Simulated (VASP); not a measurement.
Input of a VASP 6.6.1 run:

The input INCAR:

```
  ALGO = Normal
  EDIFF = 1E-6
  ENCUT = 500
  GGA = PE
  GGA_COMPAT = False
  ISIF = 2
  ISMEAR = 0
  LASPH = True
  LCHARG = False
  LREAL = False
  LWAVE = False
  NBANDS = 24
  NELM = 120
  PREC = Accurate
  SIGMA = 0.1
```

File KPOINTS:

```
k-points
0
Gamma
  6 6 6
```

Contents of POSCAR:

```
B5Ru
1.0
    0.0000000000      2.8028051014      2.8028051014
    2.8028051014      0.0000000000      2.8028051014
    2.8028051014      2.8028051014      0.0000000000
B Ru
5 1
Direct
    0.3725417329      0.3725417329      0.3725417329
    0.3725417329      0.3725417329      0.8823748013
    0.3725417329      0.8823748013      0.3725417329
    0.8823748013      0.3725417329      0.3725417329
    0.0000000000      0.0000000000      0.0000000000
    0.7500000000      0.7500000000      0.7500000000
```

Potentials or basis: VASP PAW PBE potentials, release 64 (B, Ru_pv).

Command:

```bash
$ cat potpaw_PBE.64/B/POTCAR potpaw_PBE.64/Ru_pv/POTCAR > POTCAR
$ mpirun -np 1 vasp_std > vasp.out
```

**Question.** Predict the largest force.

**Answer.** 0.004 eV/Å.

**Question.** What does it give for the band gap on the k mesh?

**Answer.** Zero (an odd number of electrons rules out a gap without spin polarisation).

**Question.** What does it give for the pressure?

**Answer.** -0.1 GPa.

Forces on the atoms (eV/Å):
```
B   -0.002 -0.002 -0.002
B    0.002  0.002 -0.002
B    0.002 -0.002  0.002
B   -0.002  0.002  0.002
B    0.000  0.000  0.000
Ru   0.000  0.000  0.000
```

Caveat: an odd number of electrons without spin polarisation forces a metal; a magnetic or distorted state may lie lower.

The PBE single point behind this (6 atoms in its input) needed 14 s of wall time on one MPI rank of Intel Xeon 8481C. The host was shared with other jobs, which can slow a run.
